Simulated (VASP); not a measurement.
# MgZn3Te4 (P4/mmm) in VASP: a series of runs

MgZn3Te4 is run at these levels: PBE; tasks: single point.

Everything below comes from runs of VASP 6.6.1. Logs are shortened: lines on timing, memory, paths and dates and some standing lists are left out, and cuts for length are marked.

### Step 1. The cell of the first run

The structure is tetragonal, space group P4/mmm (No. 123). Conventional cell: a = 4.130 Å, b = 4.130 Å, c = 11.681 Å, α = 90.00°, β = 90.00°, γ = 90.00°. Mg (site symmetry 4/mmm) has 6 Te at 2.92 Å within 3.8 Å. Zn (site symmetry 4/mmm) has 6 Te at 2.92 Å within 3.8 Å. Within 3.8 Å of Zn (site symmetry 4mm) lie 6 Te at 2.92 Å. Te (site symmetry 4mm) has 1 Mg at 2.92 Å and 5 Zn at 2.92 Å within 3.8 Å. Te (site symmetry 4/mmm) has 2 Zn at 2.92 Å and 4 Mg at 2.92 Å within 3.8 Å. Te (site symmetry 4/mmm) has 6 Zn at 2.92 Å within 3.8 Å.

### Step 2. Single point, PBE

INCAR

```
SYSTEM = MgZn3Te4
ALGO     = Normal         ! electronic algorithm
EDIFF    = 1E-6           ! SCF threshold, eV
ENCUT    = 600            ! plane-wave cutoff, eV
GGA      = PE             ! functional
GGA_COMPAT= .FALSE.      
ISIF     = 2              ! what is computed and relaxed
ISMEAR   = 0              ! smearing method
LASPH    = .TRUE.         ! aspherical terms in the spheres
LCHARG   = .FALSE.        ! write CHGCAR
LREAL    = .FALSE.        ! projectors in reciprocal space
LWAVE    = .FALSE.        ! write WAVECAR
NBANDS   = 41             ! bands
NELM     = 120            ! most SCF steps
PREC     = Accurate       ! precision mode
SIGMA    = 0.1            ! smearing width, eV
```

KPOINTS

```
k-points
0
G
  4 4 2
  0 0 0
```

POSCAR

```
MgZn3Te4
1.0
    4.1299570600      0.0000000000      0.0000000000
    0.0000000000      4.1299570600      0.0000000000
    0.0000000000      0.0000000000     11.6812825600
Mg Zn Te
1 3 4
Direct
    0.0000000000      0.0000000000      0.5000000000
    0.0000000000      0.0000000000      0.0000000000
    0.5000000000      0.5000000000      0.2500000000
    0.5000000000      0.5000000000      0.7500000000
    0.0000000000      0.0000000000      0.2500000000
    0.5000000000      0.5000000000      0.5000000000
    0.0000000000      0.0000000000      0.7500000000
    0.5000000000      0.5000000000      0.0000000000
```

Potentials or basis: VASP PAW PBE potentials, release 64 (Mg, Zn, Te).

The run is started by

```
> cat potpaw_PBE.64/Mg/POTCAR potpaw_PBE.64/Zn/POTCAR potpaw_PBE.64/Te/POTCAR > POTCAR
> mpirun -np 1 vasp_std > vasp.out
```

OUTCAR:

```text
SYSTEM = MgZn3Te4
   EDIFF = 1E-6
   ENCUT = 600
   GGA = PE
   ISIF = 2
   ISMEAR = 0
   LASPH = .TRUE.
   LREAL = .FALSE.
   NELM = 120
   PREC = Accurate

 ion  position               nearest neighbor table
   1  0.000  0.000  0.500-   5 2.92   7 2.92   6 2.92   6 2.92   6 2.92   6 2.92
   2  0.000  0.000  0.000-   5 2.92   7 2.92   8 2.92   8 2.92   8 2.92   8 2.92
   3  0.500  0.500  0.250-   6 2.92   8 2.92   5 2.92   5 2.92   5 2.92   5 2.92
   4  0.500  0.500  0.750-   6 2.92   8 2.92   7 2.92   7 2.92   7 2.92   7 2.92
   5  0.000  0.000  0.250-   1 2.92   2 2.92   3 2.92   3 2.92   3 2.92   3 2.92
   6  0.500  0.500  0.500-   3 2.92   4 2.92   1 2.92   1 2.92   1 2.92   1 2.92
   7  0.000  0.000  0.750-   1 2.92   2 2.92   4 2.92   4 2.92   4 2.92   4 2.92
   8  0.500  0.500  0.000-   3 2.92   4 2.92   2 2.92   2 2.92   2 2.92   2 2.92

  LATTYP: Found a simple tetragonal cell.
 ALAT       =     4.1299570600
 C/A-ratio  =     2.8284271217

  Lattice vectors:

 A1 = (   4.1299570600,   0.0000000000,   0.0000000000)
 A2 = (   0.0000000000,   4.1299570600,   0.0000000000)
 A3 = (   0.0000000000,   0.0000000000,  11.6812825600)

Analysis of symmetry for initial positions (statically):
=====================================================================
 Subroutine PRICEL returns:
 Original cell was already a primitive cell.

 Routine SETGRP: Setting up the symmetry group for a
 simple tetragonal supercell.

 Subroutine GETGRP returns: Found 16 space group operations
 (whereof 16 operations were pure point group operations)
 out of a pool of 16 trial point group operations.

The static configuration has the point symmetry D_4h.

Analysis of symmetry for dynamics (positions and initial velocities):
=====================================================================
 Subroutine PRICEL returns:
 Original cell was already a primitive cell.

 Routine SETGRP: Setting up the symmetry group for a
 simple tetragonal supercell.

 Subroutine GETGRP returns: Found 16 space group operations
 (whereof 16 operations were pure point group operations)
 out of a pool of 16 trial point group operations.

The dynamic configuration has the point symmetry D_4h.

 Subroutine INISYM returns: Found 16 space group operations
 (whereof 16 operations are pure point group operations),
 and found     1 'primitive' translations

----------------------------------------------------------------------------------------

                                     Primitive cell

  volume of cell :     199.2423

  direct lattice vectors                    reciprocal lattice vectors
     4.129957060  0.000000000  0.000000000     0.242133268  0.000000000  0.000000000
     0.000000000  4.129957060  0.000000000     0.000000000  0.242133268  0.000000000
     0.000000000  0.000000000 11.681282560     0.000000000  0.000000000  0.085607038

  length of vectors
     4.129957060  4.129957060 11.681282560     0.242133268  0.242133268  0.085607038

  position of ions in fractional coordinates (direct lattice)
     0.000000000  0.000000000  0.500000000
     0.000000000  0.000000000  0.000000000
     0.500000000  0.500000000  0.250000000
     0.500000000  0.500000000  0.750000000
     0.000000000  0.000000000  0.250000000
     0.500000000  0.500000000  0.500000000
     0.000000000  0.000000000  0.750000000
     0.500000000  0.500000000  0.000000000

  ion indices of the primitive-cell ions
   primitive index   ion index
                 1           1
                 2           2
                 3           3
                 4           4
                 5           5
                 6           6
                 7           7
                 8           8

----------------------------------------------------------------------------------------

 KPOINTS: k-points

Automatic generation of k-mesh.
 Grid dimensions read from file:
 generate k-points for:    4    4    2

 Generating k-lattice:

  Cartesian coordinates                     Fractional coordinates (reciprocal lattice)
     0.060533317  0.000000000  0.000000000     0.250000000  0.000000000  0.000000000
     0.000000000  0.060533317  0.000000000     0.000000000  0.250000000  0.000000000
     0.000000000  0.000000000  0.042803519     0.000000000  0.000000000  0.500000000

  Length of vectors
     0.060533317  0.060533317  0.042803519

  Shift w.r.t. Gamma in fractional coordinates (k-lattice)
     0.000000000  0.000000000  0.000000000

 Subroutine IBZKPT returns following result:
 ===========================================

 Found     12 irreducible k-points:

 Following reciprocal coordinates:
            Coordinates               Weight
  0.000000  0.000000  0.000000      1.000000
  0.250000  0.000000  0.000000      4.000000
  0.500000  0.000000  0.000000      2.000000
  0.250000  0.250000  0.000000      4.000000
  0.500000  0.250000  0.000000      4.000000
  0.500000  0.500000  0.000000      1.000000
  0.000000  0.000000  0.500000      1.000000
  0.250000  0.000000  0.500000      4.000000
  0.500000  0.000000  0.500000      2.000000
  0.250000  0.250000  0.500000      4.000000
  0.500000  0.250000  0.500000      4.000000
  0.500000  0.500000  0.500000      1.000000
   k-points           NKPTS =     12   k-points in BZ     NKDIM =     12   number of bands    NBANDS=     41
   number of dos      NEDOS =    301   number of ions     NIONS =      8
   total plane-waves  NPLWV = 124416
   dimension x,y,z NGX =    36 NGY =   36 NGZ =   96
   dimension x,y,z NGXF=    72 NGYF=   72 NGZF=  192
   ions per type =               1   3   4
   NGX,Y,Z   is equivalent  to a cutoff of  14.49, 14.49, 13.66 a.u.
   NGXF,Y,Z  is equivalent  to a cutoff of  28.98, 28.98, 27.33 a.u.
 SYSTEM =  MgZn3Te4
   PREC   = accura    normal or accurate (medium, high low for compatibility)
   ISTART =      0    job   : 0-new  1-cont  2-samecut
   ICHARG =      2    charge: 1-file 2-atom 10-const
   ISPIN  =      1    spin polarized calculation?
   LNONCOLLINEAR =      F non collinear calculations
   LSORBIT =      F    spin-orbit coupling
   LASPH  =      T    aspherical Exc in radial PAW
   ENCUT  =  600.0 eV  44.10 Ry    6.64 a.u.   8.25  8.25 23.33*2*pi/ulx,y,z
   NELM   =    120;   NELMIN=  2; NELMDL= -5     # of ELM steps
   EDIFF  = 0.1E-05   stopping-criterion for ELM
   LREAL  =      F    real-space projection
   EDIFFG = 0.1E-04   stopping-criterion for IOM
   NSW    =      0    number of steps for IOM
   IBRION =     -1    ionic relax: 0-MD 1-quasi-New 2-CG
   NFREE  =      0    steps in history (QN), initial steepest desc. (CG)
   ISIF   =      2    stress and relaxation
   ISYM   =      2    0-nonsym 1-usesym 2-fastsym
   POTIM  = 0.5000    time-step for ionic-motion
   TEBEG  =    0.0;   TEEND  =   0.0 temperature during run
   PSTRESS=    0.0 pullay stress
   NELECT =      62.0000    total number of electrons
   NUPDOWN=      -1.0000    fix difference up-down
   EMIN   =  10.00;   EMAX   =-10.00  energy-range for DOS
   EFERMI =   0.00;   METHOD = LEGACY
   ISMEAR =     0;   SIGMA  =   0.10  broadening in eV -4-tet -1-fermi 0-gaus
   EFERMI_NEDOS =   21; number of points for ismear=-14 and -15
   IALGO  =     38    algorithm
   IMIX   =      4    mixing-type and parameters
     AMIX     =   0.40;   BMIX     =  1.00
     AMIX_MAG =   1.60;   BMIX_MAG =  1.00
  volume/ion in A,a.u.               =      24.91       168.07
  Fermi-wavevector in a.u.,A,eV,Ry     =   1.109375  2.096414 16.744851  1.230712
  Thomas-Fermi vector in A             =   2.245913
   LORBIT       =      0    0 simple, 1 ext, 2 COOP (PROOUT), +10 PAW based schemes
   GGA     = PE    functional components
   LHFCALC =     F    Hartree Fock is set to
   AEXX    =    0.0000 exact exchange contribution
   IVDW    =     0    specifies the selected vdW correction
   LEPSILON=     F    determine dielectric tensor
   LRPA    =     F    only Hartree local field effects (RPA)
 non-spin polarized calculation
 Gauss-broadening in eV      SIGMA  =   0.10
  energy-cutoff  :      600.00
  volume of cell :      199.24
 maximum number of plane-waves:      6710
 NGX is ok and might be reduce to    36
   NGX = 17   NGY = 17   NGZ = 47

 number of electron      61.9999965 magnetization

 Free energy of the ion-electron system (eV)
  ---------------------------------------------------
  ext. energy  EPLUGINS =         0.00000000
  ---------------------------------------------------
  free energy    TOTEN  =       -19.72626017 eV

  energy without entropy =      -19.70905093  energy(sigma->0) =      -19.71765555

 E-fermi :   4.6576     XC(G=0):  -9.7112

 val. band max:        4.6304806221   @ k =   0.5000   0.0000   0.0000
 cond. band min:       4.7159866082   @ k =   0.2500   0.0000   0.0000
 fundamental gap:      0.0855059861
 Fermi energy:         4.6575537114

 k-point     1 :       0.0000    0.0000    0.0000
  band No.  band energies     occupation
      1      -7.3398      2.00000
      2      -6.6528      2.00000
      3      -6.5997      2.00000
      4      -5.7578      2.00000
      5      -2.3280      2.00000
      6      -2.2467      2.00000
[... 33 lines left out ...]
     40      11.0513      0.00000
     41      11.3427      0.00000

 k-point     2 :       0.2500    0.0000    0.0000
  band No.  band energies     occupation
      1      -6.9584      2.00000
      2      -6.3549      2.00000
      3      -6.3248      2.00000
      4      -5.7071      2.00000
      5      -2.3357      2.00000
      6      -2.2910      2.00000
[... 33 lines left out ...]
     40      10.0600      0.00000
     41      10.2156      0.00000

 k-point     3 :       0.5000    0.0000    0.0000
  band No.  band energies     occupation
      1      -6.1262      2.00000
      2      -6.0829      2.00000
      3      -5.9824      2.00000
      4      -5.9738      2.00000
      5      -2.3640      2.00000
      6      -2.3533      2.00000
[... 347 lines left out ...]
      2      -5.9034      2.00000
      3      -5.8691      2.00000
      4      -5.8526      2.00000
      5      -2.2798      2.00000
      6      -2.2650      2.00000
[... 33 lines left out ...]
     40      10.8379      0.00000
     41      10.9880      0.00000

 k-point    12 :       0.5000    0.5000    0.5000
  band No.  band energies     occupation
      1      -5.7643      2.00000
      2      -5.7503      2.00000
      3      -5.7147      2.00000
      4      -5.6188      2.00000
      5      -2.2437      2.00000
      6      -2.2389      2.00000
[... 33 lines left out ...]
     40      11.6139      0.00000
     41      11.6870      0.00000

------------------------ aborting loop because EDIFF is reached ----------------------------------------

  FORCE on cell =-STRESS in cart. coord.  units (eV):
  Direction    XX          YY          ZZ          XY          YZ          ZX
  --------------------------------------------------------------------------------------
  -------------------------------------------------------------------------------------
  Total        0.5579559      0.5579559     -0.9736323      0.0000000      0.0000000     -0.0000000
  in kB        4.4867184      4.4867184     -7.8293185      0.0000000      0.0000000     -0.0000000
  external PRESSURE =       0.3813728 kB  Pullay stress =       0.0000000 kB

 VOLUME and BASIS-vectors are now :
 -----------------------------------------------------------------------------
  energy-cutoff  :      600.00
  volume of cell :      199.24
      direct lattice vectors                 reciprocal lattice vectors
     4.129957060  0.000000000  0.000000000     0.242133268  0.000000000  0.000000000
     0.000000000  4.129957060  0.000000000     0.000000000  0.242133268  0.000000000
     0.000000000  0.000000000 11.681282560     0.000000000  0.000000000  0.085607038

 POSITION                                       TOTAL-FORCE (eV/Angst)
 -----------------------------------------------------------------------------------
      0.00000      0.00000      5.84064        -0.000000     -0.000000     -0.000000
      0.00000      0.00000      0.00000        -0.000000     -0.000000     -0.000000
      2.06498      2.06498      2.92032        -0.000000      0.000000     -0.047656
      2.06498      2.06498      8.76096         0.000000      0.000000      0.047656
      0.00000      0.00000      2.92032         0.000000     -0.000000     -0.215136
      2.06498      2.06498      5.84064        -0.000000     -0.000000     -0.000000
      0.00000      0.00000      8.76096        -0.000000     -0.000000      0.215136
      2.06498      2.06498      0.00000        -0.000000     -0.000000     -0.000000
 -----------------------------------------------------------------------------------
    total drift:                                0.000000      0.000000      0.000000

  FREE ENERGIE OF THE ION-ELECTRON SYSTEM (eV)
  ---------------------------------------------------
  free  energy   TOTEN  =       -19.7262601713 eV

  energy  without entropy=      -19.7090509325  energy(sigma->0) =      -19.71765555
```

Run time: 3.5 min. Hardware: 1 thread of Oxide Virtual Turin-like, shared host; peak memory 0.38 GiB.

What came out:

| Item | Value |
| --- | --- |
| Free energy | -19.7263 eV |
| Pressure | 0.0 GPa |
| Largest force | 0.215 eV/Å |
| Band gap on the k mesh | zero (bands 31 and 32 overlap by 1.89 eV) |

Forces in eV/Å, atoms in the order of the input:
```
Mg   0.000  0.000  0.000
Zn   0.000  0.000  0.000
Zn   0.000  0.000 -0.048
Zn   0.000  0.000  0.048
Te   0.000  0.000 -0.215
Te   0.000  0.000  0.000
Te   0.000  0.000  0.215
Te   0.000  0.000  0.000
```

Caveat: the k points lie up to 0.38 Å⁻¹ apart, too coarse for converged energies and pressures of a metal; spin-orbit coupling is left out, which moves the levels of the heavy elements.

(Continued in part 2 of 2.)

The gap in the log of VASP goes by the Fermi energy; the results here count the filled bands.